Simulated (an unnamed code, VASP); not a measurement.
## Ag in VASP and in the unnamed code

The input INCAR:

```
SYSTEM = Ag
  PREC = Accurate
  ENCUT = 520
  EDIFF = 1E-6
  ISMEAR = -1
  SIGMA = 0.6
  LREAL = .False.
  LASPH = .True.
  NELM = 60
  ALGO = Normal
  ISIF = 2
  LWAVE = .False.
  LCHARG = .True.
  LELF = .True.
  LVHAR = .True.
  NBANDS = 12
```

File KPOINTS:

```
regular mesh
0
Gamma
  13 13 13
  0 0 0
```

File POSCAR:

```
Ag
1.0
    0.0000000000      1.9996579419      1.9996579419
    1.9996579419      0.0000000000      1.9996579419
    1.9996579419      1.9996579419      0.0000000000
Ag
1
Direct
    0.0000000000      0.0000000000      0.0000000000
```

Input for the unnamed code:

```yaml
crystal:
  lattice:
    - [0.0, 1.9996579419, 1.9996579419]
    - [1.9996579419, 0.0, 1.9996579419]
    - [1.9996579419, 1.9996579419, 0.0]
  atoms:
    - { symbol: Ag, position: [0.0, 0.0, 0.0] }
hamiltonian:
  xc: lda
  pseudopotentials:
    kind: paw
    paw:
      Ag: "pseudopotentials/Ag.paw"
basis:
  ecutwfc: 420
  fft_grid_basis: typed
kpoints:
  mp_grid: { grid: [13, 13, 13], shift: [0, 0, 0] }
magnetization:
  spin_polarized: false
scf:
  occupations: { method: fermi_dirac, width: 0.6 }
  lower_state_search: "off"
output:
  stress: true
  write_density: true
  write_potential: true
  elf: true
  volumetric_format: npy
```

Alike in both runs: task single point; functional LDA; k mesh 13 × 13 × 13; occupations fermi-dirac, width 0.6 eV; no spin polarisation.

|  | VASP | unnamed code |
| --- | --- | --- |
| version | VASP 6.6.1 | unnamed code |
| potentials or method | VASP PAW LDA potentials, release 64 (Ag), cutoff 520 eV | plane waves (420 eV) with PAW, scalar-relativistic |
| valence electrons in the cell | 11 | 19 |

|  | VASP | unnamed code | unnamed code less VASP |
| --- | --- | --- | --- |
| pressure (GPa) | 1.4 | 1.3 | -0.13 |

LDA's correlation is that of Perdew and Zunger in VASP and of Perdew and Wang (1992) in the unnamed code. VASP's potentials hold 11 valence electrons a cell and the unnamed code's 19, so a difference there can come from the potentials and not from the codes.

Cost of the runs:

|  | VASP | unnamed code |
| --- | --- | --- |
| wall time | not given | 0.67 s |
| run on | 1 core | 2 threads |
| processor | AMD EPYC 7R13 (Zen 3) | Intel Xeon 6975P-C (Granite Rapids) |
| launch command | `mpirun -np 1 vasp_std > vasp.out` | `dft run input.yaml --threads 2 --pin off --max-ram 5120MiB --backend cpu --events-out ev --progress --plain --runs-dir out` |

Each time is that of a single run on a host shared with other jobs, which can slow it. A run may also have computed things that aren't shown. The unnamed code was a development build.
